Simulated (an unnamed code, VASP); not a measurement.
# H2CO2 in VASP and in the unnamed code

```
O C H
1.0
    12.68974    0.00000    0.00000
     0.00000   13.18974    0.00000
     0.00000    0.00000   13.68974
O C H
2 1 2
Direct
  0.53554 0.49889 0.43563
  0.49868 0.40941 0.57071
  0.49542 0.48832 0.52718
  0.52478 0.56848 0.41387
  0.46006 0.55927 0.55655
```

Alike in both runs: task single point; functional revPBE; dispersion D3(BJ); k mesh 1 × 1 × 1; occupations gaussian, width 0.005 eV; no spin polarisation.

```csv
,VASP,unnamed code
version,VASP 6.6.1,unnamed code
potentials or method,"VASP PAW PBE potentials, release 64 (O, C, H)","scalar-relativistic, plane waves, PAW"
plane-wave cutoff (eV),520,420
valence electrons in the cell,18,18
```

VASP gave:

```
rms of the force components (eV/Å) : 0.291
```

Question: Which values does the unnamed code return?

Answer: rms of the force components (eV/Å): 0.120.

VASP's potentials were made for PBE, not for revPBE. One of these differences is far larger than is usual between the two programs; its cause wasn't traced.

Noted on VASP's run: the standard files for N, O and F lose accuracy on very short bonds.

How long it took:

|  | VASP | unnamed code |
| --- | --- | --- |
| wall time | not given | 2.2 s |
| run on | 1 core | 2 threads |
| processor | Intel Xeon Platinum 8375C (Ice Lake) | AMD EPYC 7R13 (Zen 3) |
| GPUs | none | 1 NVIDIA H100 GPU |
| launch command | `mpirun -np 1 vasp_gam > vasp.out` | not recorded |

Each time is that of a single run on a shared host, so it is rough. A run may also have computed things that aren't shown. The unnamed code was a development build.
